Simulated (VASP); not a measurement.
## Fe: relaxation of cell and atoms with RPBE

The system is Fe.

```
Fe
1.0
     0.00000    2.51451    2.51451
     2.51451    0.00000    2.51451
     2.51451    2.51451    0.00000
Fe
2
Direct
  0.12500 0.12500 0.12500
  0.87500 0.87500 0.87500
```

This isn't the form of Fe at room conditions, which is bcc.

```
Program                : VASP 6.6.1
Task                   : relaxation of cell and atoms
Functional             : RPBE
Potentials or basis    : VASP PAW PBE potentials, release 64 (Fe_sv)
Cutoff                 : 690 eV
k mesh                 : 11 × 11 × 11
Occupations            : fermi-dirac, width 0.1 eV
Spin                   : no spin polarisation
Dipole correction      : no
Further INCAR settings : ALGO = Normal; EDIFF = 1e-07; IBRION = 2; EDIFFG = -0.01; NSW = 80; ISIF = 3
```

```json
{
 "Relaxed volume": "14.81 Å³/atom",
 "Relaxed cell": "a = 3.473 Å, b = 3.473 Å, c = 3.473 Å, α = 60.00°, β = 60.00°, γ = 60.00°",
 "Space group after relaxing (to 0.1 Å)": "Fd-3m (No. 227)",
 "Energy gained by relaxing": "33.5 meV/atom",
 "Ionic steps": "3",
 "Pressure after relaxing": "-0.1 GPa",
 "Band gap on the k mesh": "zero (bands 16 and 17 overlap by 0.63 eV)"
}
```

The path:
| step | energy change (eV) | largest force (eV/Å) | pressure (GPa) | volume (Å³) |
| --- | --- | --- | --- | --- |
| 1 | 0.0000 | 0.0000 | -9.16 | 31.80 |
| 2 | -0.0101 | 0.0000 | 10.63 | 27.80 |
| 3 | -0.0669 | 0.0000 | -0.06 | 29.62 |

Final structure:
```cif
data_structure
_symmetry_space_group_name_H-M 'P 1'
_symmetry_Int_Tables_number 1
_cell_length_a 3.4729
_cell_length_b 3.4729
_cell_length_c 3.4729
_cell_angle_alpha 60.000
_cell_angle_beta 60.000
_cell_angle_gamma 60.000
_cell_volume 29.62
loop_
_atom_site_label
_atom_site_type_symbol
_atom_site_fract_x
_atom_site_fract_y
_atom_site_fract_z
_atom_site_occupancy
Fe1 Fe 0.12500 0.12500 0.12500 1
Fe2 Fe 0.87500 0.87500 0.87500 1
```

Levels at points of the mesh, in eV from the Fermi level:
```csv
k point,band 13,band 14,band 15,band 16,band 17,band 18,band 19,band 20
"(0.00, 0.00, 0.00)",-2.40,-2.40,-0.38,-0.38,-0.38,1.19,1.19,13.98
```

Run time: 3.9 min on 1 thread of Intel(R) Xeon(R) Platinum 8175M CPU @ 2.50GHz (Skylake/Cascade Lake) (shared host), peak memory 0.19 GiB.

Caveat: the PAW data sets were made with another functional, which shifts forces and pressure a little; the run has no spin polarisation. Spin polarisation is off, so any magnetic state and its effect on volume and gap are missing.
